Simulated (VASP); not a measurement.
A run of VASP 6.6.1 is set up as follows.

POSCAR

```
Ta
1.0
    4.6751490033      0.0000000000      0.0000000000
   -2.3375745016      4.0487978033      0.0000000000
    0.0000000000      0.0000000000     17.9086000000
Ta
3
Direct
    0.1666666667      0.3333333333      0.4729475034
    0.5000000000      1.0000000000      0.4999997658
    0.8333333333      0.6666666667      0.5270527306
```

File INCAR.step1:

```
  PREC = Accurate
  ENCUT = 440
  ISMEAR = -1
  SIGMA = 0.1
  LREAL = False
  LASPH = True
  NELM = 120
  LDIPOL = True
  IDIPOL = 3
  DIPOL = 0.5 0.5 0.500
  NBANDS = 24
  GGA = PE
  ALGO = Normal
  EDIFF = 1E-5
  LWAVE = True
  LCHARG = False
  GGA_COMPAT = False
  NELMDL = -8
```

File INCAR.step2:

```
  PREC = Accurate
  ENCUT = 440
  EDIFF = 1E-6
  ISMEAR = -1
  SIGMA = 0.1
  LREAL = False
  LASPH = True
  NELM = 120
  ALGO = Normal
  ISIF = 2
  LWAVE = False
  LCHARG = False
  LDIPOL = True
  IDIPOL = 3
  DIPOL = 0.5 0.5 0.500
  METAGGA = R2SCAN
  LMIXTAU = True
  NBANDS = 24
  ISTART = 1
  GGA_COMPAT = False
```

Contents of KPOINTS:

```
regular mesh
0
Gamma
  10 10 1
```

Potentials or basis: VASP PAW PBE potentials, release 64 (Ta_pv).

Command:

```bash
$ cat potpaw_PBE.64/Ta_pv/POTCAR > POTCAR
$ cp INCAR.step1 INCAR
$ mpirun -np 1 vasp_std > vasp.out
$ cp INCAR.step2 INCAR
$ mpirun -np 1 vasp_std > vasp.out
```

Q: Estimate the largest force.

A: 0.026 eV/Å.

Q: Estimate the band gap on the k mesh.

A: Zero (an odd number of electrons rules out a gap without spin polarisation).

Forces in eV/Å, atoms in the order of the input:
```
Ta   0.000  0.000 -0.026
Ta   0.000  0.000  0.000
Ta   0.000  0.000  0.026
```

Caveat: the PAW data sets were made with another functional, which shifts forces and pressure a little; spin-orbit coupling is left out, which moves the levels of the heavy elements.

The r2SCAN single point behind this (3 atoms in its input) needed 8.6 min on one MPI rank of Intel Xeon Platinum 8259CL (Skylake/Cascade Lake). The host was shared with other jobs, which can slow a run.
